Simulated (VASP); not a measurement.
A run of VASP 6.6.1 is set up as follows.

INCAR

```
SYSTEM = Si3Sn
  PREC = Accurate
  ENCUT = 500
  EDIFF = 1E-6
  ISMEAR = 0
  SIGMA = 0.01
  LREAL = .False.
  LASPH = .True.
  NELM = 120
  ALGO = Normal
  ISIF = 2
  LWAVE = .False.
  LCHARG = .False.
  GGA = PE
  NBANDS = 21
  GGA_COMPAT = .False.
```

KPOINTS

```
Automatic mesh
0
Gamma
  6 6 4
  0 0 0
```

The input POSCAR:

```
Si3Sn
1.0
    4.0376389111      0.0000000000      0.0000000000
    0.0000000000      4.0376389111      0.0000000000
    0.0000000000      0.0000000000      5.7486205317
Si Sn
3 1
Direct
    0.5000000000      0.0000000000      0.7746010626
    0.5000000000      0.5000000000      0.0000000000
    0.0000000000      0.5000000000      0.2253989374
    0.0000000000      0.0000000000      0.5000000000
```

Potentials or basis: VASP PAW PBE potentials, release 64 (Si, Sn_d).

Launch:

```sh
$ cat potpaw_PBE.64/Si/POTCAR potpaw_PBE.64/Sn_d/POTCAR > POTCAR
$ mpirun -np 1 vasp_std > vasp.out
```

Q: Predict the pressure.

A: 1.4 GPa.

Q: Estimate the largest force.

A: 0.082 eV/Å.

Q: Estimate the band gap on the k mesh.

A: 0.23 eV (least direct gap 0.50 eV).

Forces in eV/Å, atoms in the order of the input:
```
Si   0.000  0.000  0.082
Si   0.000  0.000  0.000
Si   0.000  0.000 -0.082
Sn   0.000  0.000  0.000
```

Caveat: spin-orbit coupling is left out, which moves the levels of the heavy elements. A k mesh can miss the band edges.

Time and hardware: the PBE single point behind this (4 atoms in its input) took 75 s of wall time on one MPI rank of Intel Xeon 8259CL. The host was shared with other jobs, which can slow a run.
